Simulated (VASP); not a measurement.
Runs of VASP 6.6.1 on GeCN2. It takes space group R-3m (No. 166, trigonal). The conventional cell has a = 3.588 Å, b = 3.588 Å, c = 14.766 Å, α = 90.00°, β = 90.00°, γ = 120.00°. Within 3.3 Å of Ge (site symmetry -3m) lie 6 N at 2.40 Å and 6 C at 3.22 Å. N (site symmetry 3m) has 1 C at 1.24 Å within 1.7 Å. C (site symmetry -3m) has 2 N at 1.24 Å within 1.7 Å. 

```tsv
level	k mesh	cutoff (eV)	smearing	grid for exact exchange (PRECFOCK)	share of exact exchange	screening parameter	gap on the mesh (eV)	pressure (GPa)	largest force (eV/Å)
PBE	6 × 6 × 6	600	gaussian 0.01 eV	-	-	-	1.04	0.0	0.07
HSE06	6 × 6 × 6	520	gaussian 0.01 eV	Normal	0.25	0.2079 1/Å	1.68	-3.0	0.78
PBE0	6 × 6 × 6	520	gaussian 0.01 eV	Normal	0.25	-	(a)	-3.1	0.82
PBE	8 × 8 × 8	600	fermi-dirac 0.02 eV	-	-	-	1.04	0.0	0.07
```

Alike in all rows: task single point; potentials or basis VASP PAW PBE potentials, release 64 (Ge_d, N, C); no spin polarisation; cell as given.

Estimate the missing entries.

(a) 2.35.

Caveats: the stress differs along the axes, from -8 to -1 GPa (at least some runs); the PAW data sets were made with another functional, which shifts forces and pressure a little (at least some runs).

A k mesh can miss the band edges, and the runs leave out spin-orbit coupling on Ge.

Wall time of the runs with 4 atoms in the input: PBE single point (2 runs), 1.8 to 2.1 min each on one MPI rank of Intel Xeon 8481C; HSE06 single point, 47 min on 4 MPI ranks of Intel Xeon 6975P-C (Granite Rapids); PBE0 single point, 48 min on 4 MPI ranks of Intel Xeon 6975P-C (Granite Rapids). Each time covers all that its run computed. The hosts were shared, so the times are rough.
